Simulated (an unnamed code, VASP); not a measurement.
PbF2: VASP beside the unnamed code

```
F Pb
1.0
     4.24274    0.00000    0.00000
    -2.12137    3.67432    0.00000
     0.00000    0.00000   23.66046
F Pb
6 3
Direct
  0.00000 0.00000 0.31698
  0.33333 0.66667 0.39019
  0.66667 0.33333 0.46340
  0.00000 0.00000 0.53660
  0.33333 0.66667 0.60981
  0.66667 0.33333 0.68302
  0.66667 0.33333 0.35359
  0.33333 0.66667 0.50000
  0.00000 0.00000 0.64641
```

Alike in both runs: task single point; functional PBE; k mesh 9 × 9 × 1; occupations gaussian, width 0.05 eV; no spin polarisation.

|  | VASP | unnamed code |
| --- | --- | --- |
| version | VASP 6.6.1 | unnamed code |
| potentials or method | VASP PAW PBE potentials, release 64 (F, Pb_d), cutoff 520 eV | scalar-relativistic, plane waves, PAW |
| valence electrons in the cell | 84 | 84 |

The unnamed code gave:

* gap on the k mesh at the Fermi level (eV): 4.27
* least direct gap on the mesh (eV): 4.37
* rms of the force components (eV/Å): 0.122

**Question.** What did VASP give for the same quantities?

**Answer.** gap on the k mesh at the Fermi level (eV): 4.27; least direct gap on the mesh (eV): 4.36; rms of the force components (eV/Å): 0.122.

The functional is the same, so the differences come from potentials, cutoffs and numerics. The unnamed code's warnings: slab cell height set.

Neither program's run includes spin-orbit coupling.

Run times:

|  | VASP | unnamed code |
| --- | --- | --- |
| wall time | not given | 11 s |
| run on | 1 core | 2 threads |
| processor | Intel Xeon 8259CL | Arm Neoverse V2 |
| launch command | `mpirun -np 1 vasp_std > vasp.out` | `dft run input.yaml --threads 2 --pin off --max-ram 5632MiB --backend cpu --events-out ev --progress --plain --runs-dir out` |

Each time is that of a single run on a host shared with other jobs, which can slow it. A time includes anything else that the run computed. The unnamed code was a development build. These times show the scale of the cost.
